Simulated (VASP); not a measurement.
Wanted: the native input for a VASP 6.6.1 run.

```
Task                   : single point
Functional             : PBE
Potentials or basis    : VASP PAW PBE potentials, release 64 (Ta_pv, H)
Cutoff                 : 500 eV
k mesh                 : 5 × 5 × 5
Occupations            : gaussian, width 0.15 eV
Spin                   : no spin polarisation
Dipole correction      : no
Further INCAR settings : ALGO = Normal; EDIFF = 1e-06; NBANDS = 16
```

The structure of TaH4 lies in POSCAR:

```
TaH4
1.0
   -1.3887722146      1.3887722146      3.9708275548
    1.3887722146     -1.3887722146      3.9708275548
    1.3887722146      1.3887722146     -3.9708275548
Ta H
1 4
Direct
    0.0000000000      0.0000000000      0.0000000000
    0.6028780818      0.6028780818      0.0000000000
    0.3971219182      0.3971219182      0.0000000000
    0.2500000000      0.7500000000      0.5000000000
    0.7500000000      0.2500000000      0.5000000000
```

The cell was generated, and may not be a known phase.

These files were run (other wordings do the same):

INCAR

```
ALGO = Normal
EDIFF = 1E-6
ENCUT = 500
GGA = PE
GGA_COMPAT = False
ISIF = 2
ISMEAR = 0
LASPH = True
LCHARG = False
LREAL = False
LWAVE = False
NBANDS = 16
NELM = 120
PREC = Accurate
SIGMA = 0.15
```

KPOINTS

```
k-points
0
Gamma
  5 5 5
```

Potentials or basis: VASP PAW PBE potentials, release 64 (Ta_pv, H).

The run is started by

```sh
$ cat potpaw_PBE.64/Ta_pv/POTCAR potpaw_PBE.64/H/POTCAR > POTCAR
$ mpirun -np 1 vasp_std > vasp.out
```

It gave:

* Pressure: -0.2 GPa
* Largest force: 0.021 eV/Å
* Band gap on the k mesh: zero (an odd number of electrons rules out a gap without spin polarisation)

Caveat: the k points lie up to 0.48 Å⁻¹ apart, too coarse for converged energies and pressures of a metal; spin-orbit coupling is left out, which moves the levels of the heavy elements; an odd number of electrons without spin polarisation forces a metal; a magnetic or distorted state may lie lower.

Run time: 12 s on 1 thread of Intel(R) Xeon(R) Processor (Emerald Rapids), on a shared host, peak memory 0.18 GiB.
